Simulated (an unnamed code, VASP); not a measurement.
## Pt3Cl in VASP and in the unnamed code

```
Pt Cl
1.0
     6.72242    0.00000    0.00000
    -3.36121    5.82178    0.00000
     0.00000    0.00000    3.58417
Pt Cl
6 2
Direct
  0.83140 0.66280 0.25000
  0.16860 0.83140 0.75000
  0.33720 0.16860 0.25000
  0.16860 0.33720 0.75000
  0.83140 0.16860 0.25000
  0.66280 0.83140 0.75000
  0.33333 0.66667 0.25000
  0.66667 0.33333 0.75000
```

Alike in both runs: functional PBE; k mesh 3 × 3 × 4; occupations gaussian, width 0.1 eV; no spin polarisation.

The unnamed code relaxed the structure, and its values are those at the end. VASP's run is a single point on that final structure, the one shown.

|  | VASP | unnamed code |
| --- | --- | --- |
| version | VASP 6.6.1 | unnamed code |
| potentials or method | VASP PAW PBE potentials, release 64 (Pt, Cl) | scalar-relativistic, plane waves, PAW |
| plane-wave cutoff (eV) | 520 | 420 |
| valence electrons in the cell | 74 | 122 |

|  | VASP | unnamed code | unnamed code less VASP |
| --- | --- | --- | --- |
| gap on the k mesh at the Fermi level (eV) | none | none | - |
| pressure (GPa) | -0.2 | 0.0 | +0.21 |
| rms of the force components (eV/Å) | 0.010 | 0.001 | -0.0097 |

A gap of «none» marks a metal or a gap that the smearing closes. VASP's potentials hold 74 valence electrons a cell and the unnamed code's 122, so a difference there can come from the potentials and not from the codes.

The k mesh is coarse, so the values compare programs but aren't converged. Spin-orbit coupling is off throughout.

Run times:

- unnamed code: 85 s of wall time on 1 thread of an Arm Neoverse V2, started by `dft run input.yaml --threads 1 --pin off --max-ram 2560MiB --backend cpu --events-out ev --progress --plain --runs-dir out`.

Each time is that of a single run on a host shared with other jobs, which can slow it. The unnamed code's time covers its whole relaxation, of 15 steps. The unnamed code was a development build.
